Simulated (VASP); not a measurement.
A run of VASP 6.6.1 is set up as follows.

The input INCAR:

```
PREC     = Accurate       # precision mode
ENCUT    = 520            # plane-wave cutoff, eV
EDIFF    = 1E-6           # SCF threshold, eV
ISMEAR   = 0              # smearing method
SIGMA    = 0.1            # smearing width, eV
LREAL    = F              # projectors in reciprocal space
LASPH    = T              # aspherical terms in the spheres
NELM     = 150            # most SCF steps
ALGO     = Normal         # electronic algorithm
ISIF     = 2              # what is computed and relaxed
LWAVE    = F              # write WAVECAR
LCHARG   = F              # write CHGCAR
ISPIN    = 2              # spin polarisation
MAGMOM   = 0 0 0.5 0.5 0.5 # initial moments
LORBIT   = 11             # projections on sites
LMAXMIX  = 4              # l up to which the mixer works
GGA      = PE             # functional
NBANDS   = 34             # bands
```

Contents of KPOINTS:

```
regular mesh
0
Gamma
  10 10 10
```

File POSCAR:

```
Ni3AgC
1.0
    3.8356006073      0.0000000000      0.0000000000
    0.0000000000      3.8356006073      0.0000000000
    0.0000000000      0.0000000000      3.8356006073
Ag C Ni
1 1 3
Direct
    0.0000000000      0.0000000000      0.0000000000
    0.5000000000      0.5000000000      0.5000000000
    0.5000000000      0.5000000000      0.0000000000
    0.5000000000      0.0000000000      0.5000000000
    0.0000000000      0.5000000000      0.5000000000
```

Potentials or basis: VASP PAW PBE potentials, release 64 (Ag, C, Ni).

Launch:

```bash
$ cat potpaw_PBE.64/Ag/POTCAR potpaw_PBE.64/C/POTCAR potpaw_PBE.64/Ni/POTCAR > POTCAR
$ mpirun -np 1 vasp_std > vasp.out
```

Q: Estimate the net moment.

A: 0.64 μB per cell.

Q: Predict the site moments.

A: Ag -0.00; C +0.03; Ni +0.20 μB.

Q: What does it give for the pressure?

A: 0.2 GPa.

Run time: the PBE single point behind this (5 atoms in its input) took 4.2 min of wall time on one MPI rank of Intel Xeon (Emerald Rapids). The host was shared with other jobs.
